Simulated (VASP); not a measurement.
**CuI: single point with r2SCAN**

The system is CuI.

```xyz
2
Lattice="0.0000 2.8340 3.2488 2.8340 0.0000 3.2488 2.8340 2.8340 0.0000" Properties=species:S:1:pos:R:3 pbc="T T T"
Cu    0.0000    0.0000    0.0000
I     1.4170    1.4170    1.6244
```

This cell differs from its parent crystal: epitaxial xy strain -5.9%.

- Program: VASP 6.6.1
- Task: single point
- Functional: r2SCAN
- Potentials or basis: VASP PAW PBE potentials, release 64 (Cu, I)
- Cutoff: 520 eV
- k mesh: 8 × 8 × 8
- Occupations: gaussian, width 0.01 eV
- Spin: no spin polarisation

```yaml
Pressure: 2.0 GPa
Band_gap_on_the_k_mesh: 1.69 eV
```

Stress tensor (GPa, compression positive):
```
 3.04  0.00  0.00
 0.00  3.04  0.00
 0.00  0.00 -0.06
```

Levels at points of the mesh, in eV from the valence-band top:
```
           k point  band 5  band 6  band 7  band 8  band 9  band 10  band 11  band 12  band 13  band 14
(0.00, 0.00, 0.00)   -2.24   -2.10   -0.36    0.00    0.00     1.69     5.08     5.30     5.30     8.40
(0.50, 0.00, 0.00)   -2.16   -2.14   -2.04   -1.02   -0.73     2.32     5.46     6.24     7.91     9.72
(0.50, 0.50, 0.00)   -2.30   -2.18   -2.04   -1.76   -1.76     3.28     3.79     9.32    10.77    10.77
(0.50, 0.00, 0.50)   -2.16   -2.15   -1.92   -1.88   -1.65     2.56     2.79     9.61    10.02    10.26
```

Run time: 72 s on 1 thread of Intel(R) Xeon(R) 6975P-C (Granite Rapids) (shared host), peak memory 0.21 GiB.

Caveat: the cell differs from its parent crystal (epitaxial xy strain -5.9%); the PAW data sets were made with another functional, which shifts forces and pressure a little; spin-orbit coupling is left out, which moves the levels of the heavy elements.
